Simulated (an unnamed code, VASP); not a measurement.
Two plane-wave programs on W

```
W
1.0
    -1.58418    1.56834    1.56834
     1.58418   -1.60003    1.60003
     1.58418    1.60003   -1.60003
W
1
Cartesian
  0.0000 0.0000 0.0000
```

Change from the starting cell: strain -0.0200 x Voigt [0, 0, 0, 1, 0, 0], atoms carried along.

Alike in both runs: task single point; functional r2SCAN; k mesh 26 × 26 × 26; occupations gaussian, width 0.15 eV; no spin polarisation.

```csv
,VASP,unnamed code
version,VASP 6.6.1,unnamed code
potentials or method,"VASP PAW PBE potentials, release 64 (W_sv)","scalar-relativistic, plane waves, PAW"
plane-wave cutoff (eV),520,500
valence electrons in the cell,14,14
```

|  | VASP | unnamed code | unnamed code less VASP |
| --- | --- | --- | --- |
| gap on the k mesh at the Fermi level (eV) | none | none | - |
| pressure (GPa) | 1.5 | 0.2 | -1.30 |
| traceless stress, the component that is largest in VASP (GPa) | 3.08 | 3.02 | -0.054 |

VASP's potentials were made for PBE, not for r2SCAN. A gap of «none» marks a metal or a gap that the smearing closes.

Neither program's run includes spin-orbit coupling.

Time and hardware:

|  | VASP | unnamed code |
| --- | --- | --- |
| wall time | not given | 129 s |
| run on | 1 core | 1 thread |
| processor | Intel Xeon 6975P-C (Granite Rapids) | Intel Xeon at 2.5 GHz (Skylake/Cascade Lake) |
| launch command | `mpirun -np 1 vasp_std > vasp.out` | `dft run input.yaml --threads 1 --pin off --max-ram 2560MiB --backend cpu --events-out ev --progress --plain --runs-dir out` |

Each run was timed once on a shared host, so it is rough. A run may also have computed things that aren't shown. The unnamed code was a development build. These times show the scale of the cost.
